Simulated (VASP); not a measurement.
# InSb (Imm2) in VASP: single point with PBE

Aim: the single point of InSb with PBE.

Program: VASP 6.6.1. These are calculated values, not measurements. Logs are shortened: lines on timing, memory, paths and dates and some standing lists are left out, and cuts for length are marked.

## Step 1: The cell of the first run

It takes space group Imm2 (No. 44, orthorhombic). The conventional cell has a = 4.582 Å, b = 4.628 Å, c = 6.480 Å, α = 90.00°, β = 90.00°, γ = 90.00°. Within 3.7 Å of In (site symmetry mm2) lie 4 Sb at 2.81 to 2.82 Å. Within 3.7 Å of Sb (site symmetry mm2) lie 4 In at 2.81 to 2.82 Å.

## Step 2: Single point, PBE

The input, INCAR:

```
SYSTEM = InSb
  ALGO = Normal
  EDIFF = 1E-6
  ENCUT = 500
  GGA = PE
  GGA_COMPAT = .FALSE.
  ISIF = 2
  ISMEAR = 0
  LASPH = .TRUE.
  LCHARG = .TRUE.
  LELF = .TRUE.
  LREAL = .FALSE.
  LVHAR = .TRUE.
  LWAVE = .FALSE.
  NBANDS = 26
  NELM = 120
  PREC = Accurate
  SIGMA = 0.01
```

The input, KPOINTS:

```
k-points
0
G
  6 4 6
  0 0 0
```

The input, POSCAR:

```
InSb
1.0
    4.5820519421      0.0000000000      0.0000000000
    0.0000000000      6.4800000000      0.0000000000
    0.0000000000      0.0000000000      4.6278724615
In Sb
2 2
Direct
    0.0000000000      0.0000000000      0.0000000000
    0.5000000000      0.5000000000      0.5000000000
    0.5000000000      0.2500000000      0.0000000000
    0.0000000000      0.7500000000      0.5000000000
```

Potentials or basis: VASP PAW PBE potentials, release 64 (In_d, Sb).

On the command line:

```
$ cat potpaw_PBE.64/In_d/POTCAR potpaw_PBE.64/Sb/POTCAR > POTCAR
$ mpirun -np 1 vasp_std > vasp.out
```

OUTCAR:

```text
SYSTEM = InSb
   EDIFF = 1E-6
   ENCUT = 500
   GGA = PE
   ISIF = 2
   ISMEAR = 0
   LASPH = .TRUE.
   LREAL = .FALSE.
   NELM = 120
   PREC = Accurate

 ion  position               nearest neighbor table
   1  0.000  0.000  0.000-   3 2.81   3 2.81   4 2.82   4 2.82
   2  0.500  0.500  0.500-   4 2.81   4 2.81   3 2.82   3 2.82
   3  0.500  0.250  0.000-   1 2.81   1 2.81   2 2.82   2 2.82
   4  0.000  0.750  0.500-   2 2.81   2 2.81   1 2.82   1 2.82

  LATTYP: Found a simple orthorhombic cell.
 ALAT       =     4.5820519421
 B/A-ratio  =     1.0100000000
 C/A-ratio  =     1.4142135624

  Lattice vectors:

 A1 = (  -4.5820519421,   0.0000000000,   0.0000000000)
 A2 = (   0.0000000000,   0.0000000000,   4.6278724615)
 A3 = (   0.0000000000,   6.4800000000,   0.0000000000)

Analysis of symmetry for initial positions (statically):
=====================================================================
 Subroutine PRICEL returns following result:

  LATTYP: Found a body centered orthorhombic cell.
 ALAT       =     4.5820519421
 B/A-ratio  =     1.0100000000
 C/A-ratio  =     1.4142135624

  Lattice vectors:

 A1 = (   2.2910259711,   3.2400000000,   2.3139362307)
 A2 = (  -2.2910259711,   3.2400000000,  -2.3139362307)
 A3 = (  -2.2910259711,  -3.2400000000,   2.3139362307)

   2 primitive cells build up your supercell.

 Routine SETGRP: Setting up the symmetry group for a
 simple orthorhombic supercell.

 Subroutine GETGRP returns: Found  4 space group operations
 (whereof  4 operations were pure point group operations)
 out of a pool of  8 trial point group operations.

The static configuration has the point symmetry C_2v.

Analysis of symmetry for dynamics (positions and initial velocities):
=====================================================================
 Subroutine PRICEL returns following result:

  LATTYP: Found a body centered orthorhombic cell.
 ALAT       =     4.5820519421
 B/A-ratio  =     1.0100000000
 C/A-ratio  =     1.4142135624

  Lattice vectors:

 A1 = (   2.2910259711,   3.2400000000,   2.3139362307)
 A2 = (  -2.2910259711,   3.2400000000,  -2.3139362307)
[... 98 lines left out ...]
   ions per type =               2   2
   NGX,Y,Z   is equivalent  to a cutoff of  13.06, 12.31, 12.93 a.u.
   NGXF,Y,Z  is equivalent  to a cutoff of  26.12, 24.63, 25.86 a.u.
 SYSTEM =  InSb
   PREC   = accura    normal or accurate (medium, high low for compatibility)
   ISTART =      0    job   : 0-new  1-cont  2-samecut
   ICHARG =      2    charge: 1-file 2-atom 10-const
   ISPIN  =      1    spin polarized calculation?
   LNONCOLLINEAR =      F non collinear calculations
   LSORBIT =      F    spin-orbit coupling
   LASPH  =      T    aspherical Exc in radial PAW
   ENCUT  =  500.0 eV  36.75 Ry    6.06 a.u.   8.35 11.81  8.44*2*pi/ulx,y,z
   NELM   =    120;   NELMIN=  2; NELMDL= -5     # of ELM steps
   EDIFF  = 0.1E-05   stopping-criterion for ELM
   LREAL  =      F    real-space projection
   EDIFFG = 0.1E-04   stopping-criterion for IOM
   NSW    =      0    number of steps for IOM
   IBRION =     -1    ionic relax: 0-MD 1-quasi-New 2-CG
   NFREE  =      0    steps in history (QN), initial steepest desc. (CG)
   ISIF   =      2    stress and relaxation
   ISYM   =      2    0-nonsym 1-usesym 2-fastsym
   POTIM  = 0.5000    time-step for ionic-motion
   TEBEG  =    0.0;   TEEND  =   0.0 temperature during run
   PSTRESS=    0.0 pullay stress
   NELECT =      36.0000    total number of electrons
   NUPDOWN=      -1.0000    fix difference up-down
   EMIN   =  10.00;   EMAX   =-10.00  energy-range for DOS
   EFERMI =   0.00;   METHOD = LEGACY
   ISMEAR =     0;   SIGMA  =   0.01  broadening in eV -4-tet -1-fermi 0-gaus
   EFERMI_NEDOS =   21; number of points for ismear=-14 and -15
   IALGO  =     38    algorithm
   IMIX   =      4    mixing-type and parameters
     AMIX     =   0.40;   BMIX     =  1.00
     AMIX_MAG =   1.60;   BMIX_MAG =  1.00
  volume/ion in A,a.u.               =      34.35       231.82
  Fermi-wavevector in a.u.,A,eV,Ry     =   1.047539  1.979562 14.930189  1.097338
  Thomas-Fermi vector in A             =   2.182423
   LORBIT       =      0    0 simple, 1 ext, 2 COOP (PROOUT), +10 PAW based schemes
   GGA     = PE    functional components
   LHFCALC =     F    Hartree Fock is set to
   AEXX    =    0.0000 exact exchange contribution
   IVDW    =     0    specifies the selected vdW correction
   LEPSILON=     F    determine dielectric tensor
   LRPA    =     F    only Hartree local field effects (RPA)
 non-spin polarized calculation
 Gauss-broadening in eV      SIGMA  =   0.01
  energy-cutoff  :      500.00
  volume of cell :      137.41
 maximum number of plane-waves:      3523
 NGX is ok and might be reduce to    36
   NGX = 17   NGY = 23   NGZ = 17

 number of electron      35.9999985 magnetization

 Free energy of the ion-electron system (eV)
  ---------------------------------------------------
  ext. energy  EPLUGINS =         0.00000000
  ---------------------------------------------------
  free energy    TOTEN  =       -13.82228318 eV

  energy without entropy =      -13.82222906  energy(sigma->0) =      -13.82225612

 E-fermi :   5.0071     XC(G=0):  -8.6403

 val. band max:        5.0010085212   @ k =   0.0000   0.0000   0.0000
 cond. band min:       5.0131800996   @ k =   0.0000   0.0000   0.0000
 fundamental gap:      0.0121715784
 Fermi energy:         5.0070949955

 k-point     1 :       0.0000    0.0000    0.0000
  band No.  band energies     occupation
      1      -9.6636      2.00000
      2      -9.5895      2.00000
      3      -9.5859      2.00000
      4      -9.5855      2.00000
      5      -9.5474      2.00000
      6      -9.5424      2.00000
[... 685 lines left out ...]
     25      11.4054      0.00000
     26      11.4054      0.00000

 [... further k-points ...]
[... 5 lines left out ...]
  --------------------------------------------------------------------------------------
  -------------------------------------------------------------------------------------
  Total        2.7004362      2.2267707      1.8669429      0.0000000      0.0000000      0.0000000
  in kB       31.4867703     25.9638857     21.7683361      0.0000000      0.0000000      0.0000000
  external PRESSURE =      26.4063307 kB  Pullay stress =       0.0000000 kB

 VOLUME and BASIS-vectors are now :
 -----------------------------------------------------------------------------
  energy-cutoff  :      500.00
  volume of cell :      137.41
      direct lattice vectors                 reciprocal lattice vectors
     4.582051942  0.000000000  0.000000000     0.218242834  0.000000000  0.000000000
     0.000000000  6.480000000  0.000000000     0.000000000  0.154320988  0.000000000
     0.000000000  0.000000000  4.627872461     0.000000000  0.000000000  0.216082014

 POSITION                                       TOTAL-FORCE (eV/Angst)
 -----------------------------------------------------------------------------------
      0.00000      0.00000      0.00000        -0.000000     -0.084250      0.000000
      2.29103      3.24000      2.31394         0.000000     -0.084250      0.000000
      2.29103      1.62000      0.00000        -0.000000      0.084250     -0.000000
      0.00000      4.86000      2.31394        -0.000000      0.084250      0.000000
 -----------------------------------------------------------------------------------
    total drift:                                0.000000      0.000277      0.000000

  FREE ENERGIE OF THE ION-ELECTRON SYSTEM (eV)
  ---------------------------------------------------
  free  energy   TOTEN  =       -13.8222831826 eV

  energy  without entropy=      -13.8222290553  energy(sigma->0) =      -13.82225612
```

stdout:

```text
POSCAR found type information on POSCAR InSb
 POSCAR found :  2 types and       4 ions
 scaLAPACK will be used
 LDA part: xc-table for (Slater+PW92), standard interpolation
 POSCAR, INCAR and KPOINTS ok, starting setup
 FFT: planning ... GRIDC
 FFT: planning ... GRID_SOFT
 FFT: planning ... GRID
 WAVECAR not read
 entering main loop
```

Run time: 98 s. Hardware: 1 thread of Intel Xeon 8481C, shared host; peak memory 0.33 GiB.

What came out:

```yaml
Free_energy: -13.8223 eV
Pressure: 2.6 GPa
Largest_force: 0.084 eV/Å
Band_gap_on_the_k_mesh: 0.01 eV
```

Forces on the atoms (eV/Å):
```
In   0.000 -0.084  0.000
In   0.000 -0.084  0.000
Sb   0.000  0.084  0.000
Sb   0.000  0.084  0.000
```

Levels at points of the mesh, in eV from the valence-band top:
```csv
k point,band 15,band 16,band 17,band 18,band 19,band 20,band 21,band 22
"(0.00, 0.00, 0.00)",-2.21,-0.26,-0.02,0.00,0.01,1.28,1.38,2.91
"(0.50, 0.00, 0.00)",-2.69,-2.69,-1.08,-1.08,1.95,1.95,4.43,4.43
"(0.00, 0.50, 0.00)",-1.46,-1.46,-1.39,-1.39,1.55,1.55,2.50,2.50
"(0.50, 0.50, 0.00)",-1.03,-1.03,-1.00,-1.00,0.49,0.49,3.75,3.75
"(0.00, 0.00, 0.50)",-2.70,-2.70,-1.05,-1.05,2.04,2.04,4.45,4.45
"(0.50, 0.00, 0.50)",-2.23,-2.23,-2.22,-2.22,1.34,1.34,1.37,1.37
"(0.00, 0.50, 0.50)",-0.99,-0.99,-0.96,-0.96,0.54,0.54,3.80,3.80
"(0.50, 0.50, 0.50)",-2.82,-2.82,-2.69,-2.69,3.49,3.49,4.01,4.01
```

Caveat: semilocal functionals underestimate gaps, and a narrow one can read as zero; spin-orbit coupling is left out, which moves the levels of the heavy elements. A k mesh can miss the band edges.
